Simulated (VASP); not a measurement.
A run of VASP 6.6.1 is set up as follows.

The input INCAR:

```
PREC = Accurate ; ENCUT = 520
EDIFF = 1E-6 ; ISMEAR = 0
SIGMA = 0.15 ; LREAL = F
LASPH = T ; NELM = 100
ALGO = Fast ; ISIF = 2
LWAVE = F ; LCHARG = F
GGA = PE ; NBANDS = 44
```

File KPOINTS:

```
regular mesh
0
Gamma
  12 12 12
```

File POSCAR:

```
CoSn
1.0
    5.7203118071      0.0000000000      0.0000000000
   -2.8601559036      4.9539353425      0.0000000000
    0.0000000000      0.0000000000      4.5687106922
Co Sn
3 3
Direct
    0.0000000000      0.5000000000      0.0000000000
    0.5000000000      0.5000000000      0.0000000000
    0.5000000000      0.0000000000      0.0000000000
    0.6666666667      0.3333333333      0.5000000000
    0.3333333333      0.6666666667      0.5000000000
    0.0000000000      0.0000000000      0.0000000000
```

Potentials or basis: VASP PAW PBE potentials, release 64 (Co, Sn_d).

The run is started by

```sh
$ cat potpaw_PBE.64/Co/POTCAR potpaw_PBE.64/Sn_d/POTCAR > POTCAR
$ mpirun -np 1 vasp_std > vasp.out
```

Question: Predict the band gap on the k mesh.

Answer: Zero (an odd number of electrons rules out a gap without spin polarisation).

Question: Estimate the pressure.

Answer: -16.7 GPa.

Stress tensor (GPa, compression positive):
```
-16.72   0.00   0.00
  0.00 -16.72   0.00
  0.00   0.00 -16.53
```

Caveat: the cell differs from its parent crystal (strain +0.080 along x and y, +0.080 along z); the cell stands under tension; spin-orbit coupling is left out, which moves the levels of the heavy elements; the run has no spin polarisation. Spin polarisation is off, so any magnetic state and its effect on volume and gap are missing.

Cost: the PBE single point behind this (6 atoms in its input) took 16 min of wall time on one MPI rank of Intel Xeon 8259CL. The host was shared with other jobs.
